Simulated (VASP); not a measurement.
Wanted: the native input for a VASP 6.6.1 run.

| Property | Result |
| --- | --- |
| Task | single point |
| Functional | PBE |
| Potentials or basis | VASP PAW PBE potentials, release 64 (Hf_pv, Si, O) |
| Cutoff | 600 eV |
| k mesh | 1 × 1 × 1, shifted |
| Occupations | gaussian, width 0.01 eV |
| Spin | no spin polarisation |
| Dipole correction | no |
| Further INCAR settings | ALGO = Normal; EDIFF = 1e-06; NBANDS = 94 |

The structure of HfSiO4 lies in POSCAR:

```
HfSiO4
1.0
    6.6453439243      0.0000000000      0.0000000000
    0.0000000000      6.6453439243      0.0000000000
    0.0000000000      0.0000000000      6.0143162929
Hf Si O
4 4 16
Direct
    0.0000000000      0.0000000000      0.0000000000
    0.5000000000      0.5000000000      0.5000000000
    0.0000000000      0.5000000000      0.2500000000
    0.5000000000      0.0000000000      0.7500000000
    0.0000000000      0.5000000000      0.7500000000
    0.5000000000      0.0000000000      0.2500000000
    0.0000000000      0.0000000000      0.5000000000
    0.5000000000      0.5000000000      0.0000000000
    0.0000000000      0.8158026212      0.3189306068
    0.5000000000      0.3158026212      0.8189306068
    0.1841973788      0.5000000000      0.5689306068
    0.6841973788      0.0000000000      0.0689306068
    0.3158026212      0.0000000000      0.0689306068
    0.8158026212      0.5000000000      0.5689306068
    0.0000000000      0.1841973788      0.3189306068
    0.5000000000      0.6841973788      0.8189306068
    0.3158026212      0.5000000000      0.1810693932
    0.8158026212      0.0000000000      0.6810693932
    0.0000000000      0.6841973788      0.9310693932
    0.5000000000      0.1841973788      0.4310693932
    0.0000000000      0.3158026212      0.9310693932
    0.5000000000      0.8158026212      0.4310693932
    0.1841973788      0.0000000000      0.6810693932
    0.6841973788      0.5000000000      0.1810693932
```

The input as run:

INCAR

```
  ALGO = Normal
  EDIFF = 1E-6
  ENCUT = 600
  GGA = PE
  GGA_COMPAT = False
  ISIF = 2
  ISMEAR = 0
  LASPH = True
  LCHARG = False
  LREAL = False
  LWAVE = False
  NBANDS = 94
  NELM = 120
  PREC = Accurate
  SIGMA = 0.01
```

KPOINTS

```
Automatic mesh
0
Gamma
  1 1 1
  0.25 0.25 0.25
```

Potentials or basis: VASP PAW PBE potentials, release 64 (Hf_pv, Si, O).

Run with:

```console
$ cat potpaw_PBE.64/Hf_pv/POTCAR potpaw_PBE.64/Si/POTCAR potpaw_PBE.64/O/POTCAR > POTCAR
$ mpirun -np 1 vasp_std > vasp.out
```

Results of the run:

```json
{
 "Pressure": "-1.9 GPa",
 "Largest force": "0.192 eV/Å"
}
```

Caveat: the k points lie up to 1.04 Å⁻¹ apart, too coarse for converged energies, forces and pressures.

Run time: 68 s on 1 thread of Intel(R) Xeon(R) Processor (Emerald Rapids), with other jobs on the host, peak memory 0.38 GiB.
